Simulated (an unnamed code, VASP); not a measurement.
**Li2O: VASP beside the unnamed code**

```
CELL_PARAMETERS angstrom
0.00000 2.59246 1.83287
2.59246 0.00000 1.83287
2.59246 2.59246 0.00000
ATOMIC_POSITIONS crystal
Li 0.25000 0.25000 0.25000
Li 0.75000 0.75000 0.75000
O 0.00000 0.00000 0.00000
```

Alike in both runs: task single point; functional PBE; k mesh 10 × 10 × 10; occupations gaussian, width 0.05 eV; no spin polarisation.

|  | VASP | unnamed code |
| --- | --- | --- |
| version | VASP 6.6.1 | unnamed code |
| potentials or method | VASP PAW PBE potentials, release 64 (Li_sv, O) | scalar-relativistic, plane waves, PAW |
| plane-wave cutoff (eV) | 750 | 420 |
| valence electrons in the cell | 12 | 12 |

VASP gave:

| Property | Result |
| --- | --- |
| gap on the k mesh at the Fermi level (eV) | 4.60 |
| least direct gap on the mesh (eV) | 4.89 |
| pressure (GPa) | -1.1 |
| traceless stress, the component that is largest in VASP (GPa) | 38.56 |

Q: Which values does the unnamed code return?

A: gap on the k mesh at the Fermi level (eV): 4.61; least direct gap on the mesh (eV): 4.88; pressure (GPa): -0.6; traceless stress, the component that is largest in VASP (GPa): 38.62.

With one functional, cell and mesh, what is left measures potentials, basis and numerics.

Run times:

- unnamed code: 2.7 s of wall time on 1 thread of an Arm Neoverse N1, started by `dft run input.yaml --threads 1 --pin off --max-ram 2560MiB --backend cpu --events-out ev --progress --plain --runs-dir out`.

Each run was timed once on a host shared with other jobs, which can slow it. A time includes anything else that the run computed. The unnamed code was a development build. These times show the scale of the cost.
